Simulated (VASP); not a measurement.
Here is a VASP 6.6.1 calculation.

INCAR

```
SYSTEM = TaSiF
ALGO = Normal
EDIFF = 1E-6
ENCUT = 600
GGA = PE
GGA_COMPAT = .FALSE.
ISIF = 2
ISMEAR = 0
LASPH = .TRUE.
LCHARG = .FALSE.
LREAL = .FALSE.
LWAVE = .FALSE.
NBANDS = 18
NELM = 120
PREC = Accurate
SIGMA = 0.1
```

KPOINTS

```
k-points
0
G
  6 6 4
  0 0 0
```

File POSCAR:

```
TaSiF
1.0
    4.2462668374      0.0000000000      0.0000000000
   -2.1231334187      3.6773749524      0.0000000000
    0.0000000000      0.0000000000      2.7211380199
Ta Si F
1 1 1
Direct
    0.6666666667      0.3333333333      0.0000000000
    0.3333333333      0.6666666667      0.5000000000
    0.0000000000      0.0000000000      0.5000000000
```

Potentials or basis: VASP PAW PBE potentials, release 64 (Ta_pv, Si, F).

The run is started by

```sh
$ cat potpaw_PBE.64/Ta_pv/POTCAR potpaw_PBE.64/Si/POTCAR potpaw_PBE.64/F/POTCAR > POTCAR
$ mpirun -np 1 vasp_std > vasp.out
```

Task: What does it give for the band gap on the k mesh?

Result: Zero (bands 11 and 12 overlap by 0.79 eV).

Task: Predict the pressure.

Result: -0.1 GPa.

Caveat: the k points lie up to 0.58 Å⁻¹ apart, too coarse for converged energies and pressures of a metal; spin-orbit coupling is left out, which moves the levels of the heavy elements.

Cost: the PBE single point behind this (3 atoms in its input) took 14 s on one MPI rank of Intel Xeon (Emerald Rapids). The host was shared, so the time is rough.
